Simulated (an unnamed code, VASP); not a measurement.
**One calculation of S, two programs**

INCAR

```
PREC = Accurate
ENCUT = 520
EDIFF = 1E-6
ISMEAR = 0
SIGMA = 0.15
LREAL = F
LASPH = T
NELM = 60
ALGO = Normal
ISIF = 2
LWAVE = F
LCHARG = T
GGA = PS
LELF = T
LVHAR = T
NBANDS = 9
```

File KPOINTS:

```
Automatic mesh
0
Gamma
  20 20 20
```

Contents of POSCAR:

```
S
1.0
    0.0000000000      1.8946328268      1.9943503440
    1.8946328268      0.0000000000      1.9943503440
    1.8946328268      1.8946328268      0.0000000000
S
1
Direct
    0.0000000000      0.0000000000      0.0000000000
```

Input for the unnamed code:

```yaml
crystal:
  lattice:
    - [0.0, 1.8946328268, 1.994350344]
    - [1.8946328268, 0.0, 1.994350344]
    - [1.8946328268, 1.8946328268, 0.0]
  atoms:
    - { symbol: S, position: [0.0, 0.0, 0.0] }
basis:
  ecutwfc: 420
kpoints:
  mp_grid: { grid: [20, 20, 20] }
hamiltonian:
  xc: pbesol
scf:
  occupations: { method: gaussian, width: 0.15 }
output:
  forces: true
  stress: true
  eigenvalues: true
```

Change from the starting cell: strain -0.050 along x and y, +0.000 along z, atoms carried along.

Alike in both runs: task single point; functional PBEsol; k mesh 20 × 20 × 20; occupations gaussian, width 0.15 eV; no spin polarisation.

|  | VASP | unnamed code |
| --- | --- | --- |
| version | VASP 6.6.1 | unnamed code |
| potentials or method | VASP PAW PBE potentials, release 64 (S) | scalar-relativistic, plane waves, PAW |
| plane-wave cutoff (eV) | 520 | 420 |
| valence electrons in the cell | 6 | 6 |

```tsv
	VASP	unnamed code	unnamed code less VASP
gap on the k mesh at the Fermi level (eV)	none	none	-
pressure (GPa)	4.4	4.3	-0.06
traceless stress, the component that is largest in VASP (GPa)	2.99	3.01	+0.013
```

VASP's potentials were made for PBE, not for PBEsol. A gap of «none» marks a metal or a gap that the smearing closes.
